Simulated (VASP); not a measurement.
# Co (P6_3/mmc) in VASP: further runs

Runs on Co. Level: r2SCAN. Tasks: single point.

All numbers are computed with VASP 6.6.1; they aren't measurements. Logs are shortened: lines on timing, memory, paths and dates and some standing lists are left out, and cuts for length are marked.

### 1 The cell of the first run

It takes space group P6_3/mmc (No. 194, hexagonal). Conventional cell: a = 2.507 Å, b = 2.507 Å, c = 4.069 Å, α = 90.00°, β = 90.00°, γ = 120.00°. Co (site symmetry -6m2) has 12 Co at 2.50 to 2.51 Å within 3.3 Å.

### 2 Single point, r2SCAN, collinear spin, ferromagnetic start

Input file POSCAR:

```
Co
1.0
    2.5070990100      0.0000000000      0.0000000000
   -1.2535495000      2.1712114300      0.0000000000
    0.0000000000      0.0000000000      4.0686000000
Co
2
Direct
    0.3333333300      0.6666666700      0.2500000000
    0.6666666700      0.3333333300      0.7500000000
```

Input file INCAR.step1:

```
SYSTEM = Co
  PREC = Accurate
  ENCUT = 520
  ISMEAR = -1
  SIGMA = 0.1
  LREAL = .FALSE.
  LASPH = .TRUE.
  NELM = 150
  ISPIN = 2
  MAGMOM = 0.775 0.775
  NUPDOWN = 1.55
  LMAXMIX = 4
  NBANDS = 20
  GGA = PE
  ALGO = Normal
  EDIFF = 1E-4
  LWAVE = .TRUE.
  LCHARG = .FALSE.
```

Input file INCAR.step2:

```
SYSTEM = Co
  PREC = Accurate
  ENCUT = 520
  EDIFF = 1E-6
  ISMEAR = -1
  SIGMA = 0.1
  LREAL = .FALSE.
  LASPH = .TRUE.
  NELM = 150
  ALGO = Normal
  ISIF = 2
  LWAVE = .FALSE.
  LCHARG = .FALSE.
  ISPIN = 2
  MAGMOM = 0.775 0.775
  LORBIT = 11
  NUPDOWN = 1.55
  LMAXMIX = 4
  METAGGA = R2SCAN
  LMIXTAU = .TRUE.
  NBANDS = 20
  ISTART = 1
```

Input file KPOINTS:

```
Automatic mesh
0
G
  13 13 7
  0 0 0
```

Potentials or basis: VASP PAW PBE potentials, release 64 (Co).

The run is started by

```sh
cat potpaw_PBE.64/Co/POTCAR > POTCAR
cp INCAR.step1 INCAR
mpirun -np 1 vasp_std > vasp.out
cp INCAR.step2 INCAR
mpirun -np 1 vasp_std > vasp.out
```

OUTCAR:

```text
SYSTEM = Co
   PREC = Accurate
   ENCUT = 520
   EDIFF = 1E-6
   ISMEAR = -1
   LREAL = .FALSE.
   LASPH = .TRUE.
   NELM = 150
   ISIF = 2
   ISPIN = 2
   LORBIT = 11
   NUPDOWN = 1.55
   METAGGA = R2SCAN
   ISTART = 1

 ion  position               nearest neighbor table
   1  0.333  0.667  0.250-   2 2.50   2 2.50   2 2.50   2 2.50   2 2.50   2 2.50
   2  0.667  0.333  0.750-   1 2.50   1 2.50   1 2.50   1 2.50   1 2.50   1 2.50

  LATTYP: Found a hexagonal cell.
 ALAT       =     2.5070990100
 C/A-ratio  =     1.6228318003

  Lattice vectors:

 A1 = (   2.5070990100,   0.0000000000,   0.0000000000)
 A2 = (  -1.2535495000,   2.1712114300,   0.0000000000)
 A3 = (   0.0000000000,   0.0000000000,   4.0686000000)

Analysis of symmetry for initial positions (statically):
=====================================================================
 Subroutine PRICEL returns:
 Original cell was already a primitive cell.

 Routine SETGRP: Setting up the symmetry group for a
 hexagonal supercell.

 Subroutine GETGRP returns: Found 24 space group operations
 (whereof 12 operations were pure point group operations)
 out of a pool of 24 trial point group operations.

The static configuration has the point symmetry D_3d.
 The point group associated with its full space group is D_6h.

Analysis of symmetry for dynamics (positions and initial velocities):
=====================================================================
 Subroutine PRICEL returns:
 Original cell was already a primitive cell.

 Routine SETGRP: Setting up the symmetry group for a
 hexagonal supercell.

 Subroutine GETGRP returns: Found 24 space group operations
 (whereof 12 operations were pure point group operations)
 out of a pool of 24 trial point group operations.

The dynamic configuration has the point symmetry D_3d.
 The point group associated with its full space group is D_6h.

Analysis of structural, dynamic, and magnetic symmetry:
=====================================================================
 Subroutine PRICEL returns:
 Original cell was already a primitive cell.

 Routine SETGRP: Setting up the symmetry group for a
 hexagonal supercell.

 Subroutine GETGRP returns: Found 24 space group operations
 (whereof 12 operations were pure point group operations)
 out of a pool of 24 trial point group operations.

The overall configuration has the point symmetry D_3d.
 The point group associated with its full space group is D_6h.

 Subroutine INISYM returns: Found 24 space group operations
 (whereof 12 operations are pure point group operations),
 and found     1 'primitive' translations
[... 117 lines left out ...]
  Fermi-wavevector in a.u.,A,eV,Ry     =   1.527775  2.887077 31.757320  2.334097
  Thomas-Fermi vector in A             =   2.635625
   LORBIT       =     11    0 simple, 1 ext, 2 COOP (PROOUT), +10 PAW based schemes
   METAGGA = R2SCAN    functional components
   LHFCALC =     F    Hartree Fock is set to
   AEXX    =    0.0000 exact exchange contribution
   IVDW    =     0    specifies the selected vdW correction
   LEPSILON=     F    determine dielectric tensor
   LRPA    =     F    only Hartree local field effects (RPA)
 spin polarized calculation
  energy-cutoff  :      520.00
  volume of cell :       22.15
 maximum number of plane-waves:       608
 NGX is ok and might be reduce to    20

 number of electron      18.0000002 magnetization       1.5500000

 Free energy of the ion-electron system (eV)
  ---------------------------------------------------
  ext. energy  EPLUGINS =         0.00000000
  ---------------------------------------------------
  free energy    TOTEN  =       -25.62162490 eV

  energy without entropy =      -25.46424769  energy(sigma->0) =      -25.54293629

 E-fermi :   9.9851     XC(G=0): -14.4851

 val. band max:        9.9848307118   @ k =   0.1538   0.0000   0.4286
 cond. band min:       9.2673376394   @ k =   0.3846   0.0000   0.2857
 fundamental gap:     -0.7174930723
 Fermi energy:         9.2665299478

 spin component 1

 k-point     1 :       0.0000    0.0000    0.0000
  band No.  band energies     occupation
      1       0.7676      1.00000
      2       4.7953      1.00000
      3       7.3899      1.00000
      4       7.4016      1.00000
      5       7.4016      1.00000
      6       7.7089      1.00000
[... 541 lines left out ...]
     19      37.3875      0.00000
     20      38.2930      0.00000

 [... further k-points ...]

 spin component 2

 k-point     1 :       0.0000    0.0000    0.0000
  band No.  band energies     occupation
      1       0.3555      1.00000
      2       5.2539      1.00000
      3       8.4395      1.00000
      4       8.4932      1.00000
      5       8.4932      1.00000
      6       8.8401      0.99999
[... 541 lines left out ...]
     19      37.6034      0.00000
     20      38.5709      0.00000

 [... further k-points ...]

------------------------ aborting loop because EDIFF is reached ----------------------------------------

  FORCE on cell =-STRESS in cart. coord.  units (eV):
  Direction    XX          YY          ZZ          XY          YZ          ZX
  --------------------------------------------------------------------------------------
  -------------------------------------------------------------------------------------
  Total       -2.7117092     -2.7117092     -2.8971363     -0.0000000      0.0000000     -0.0000000
  in kB     -196.1711358   -196.1711354   -209.5853450     -0.0000005      0.0000000     -0.0000000
  external PRESSURE =    -200.6425387 kB  Pullay stress =       0.0000000 kB

 VOLUME and BASIS-vectors are now :
 -----------------------------------------------------------------------------
  energy-cutoff  :      520.00
  volume of cell :       22.15
      direct lattice vectors                 reciprocal lattice vectors
     2.507099010  0.000000000  0.000000000     0.398867375  0.230286185  0.000000000
    -1.253549500  2.171211430  0.000000000     0.000000000  0.460572373  0.000000000
     0.000000000  0.000000000  4.068600000     0.000000000  0.000000000  0.245784791

 POSITION                                       TOTAL-FORCE (eV/Angst)
 -----------------------------------------------------------------------------------
     -0.00000      1.44747      1.01715         0.000000     -0.000000      0.000000
      1.25355      0.72374      3.05145        -0.000000      0.000000      0.000000
 -----------------------------------------------------------------------------------
    total drift:                                0.000000     -0.000000     -0.000000

  FREE ENERGIE OF THE ION-ELECTRON SYSTEM (eV)
  ---------------------------------------------------
  free  energy   TOTEN  =       -25.6216248952 eV

  energy  without entropy=      -25.4642476911  energy(sigma->0) =      -25.54293629

 total charge

# of ion       s       p       d       tot
------------------------------------------
    1        0.492   0.521   7.262   8.274
    2        0.492   0.521   7.262   8.274
--------------------------------------------------
tot          0.983   1.042  14.523  16.549

 magnetization (x)

# of ion       s       p       d       tot
------------------------------------------
    1       -0.016  -0.059   0.895   0.821
    2       -0.016  -0.059   0.895   0.821
--------------------------------------------------
tot         -0.031  -0.118   1.791   1.641
```

Wall time 3.3 min (1 thread of AMD EPYC 7R13 (Zen 3), shared host); peak memory 0.15 GiB.

What came out:

```
Free energy                                           : -25.6216 eV
Pressure                                              : -20.1 GPa
Net moment                                            : 1.55 μB per cell
Site moments                                          : Co +0.82 μB
Valence electrons inside the program's atomic spheres : Co 8.27
```

Caveat: the cell stands under tension; the PAW data sets were made with another functional, which shifts forces and pressure a little; the total moment is fixed, so each spin has its own Fermi level and the state may be an excited one.

(Continued in part 2 of 2.)
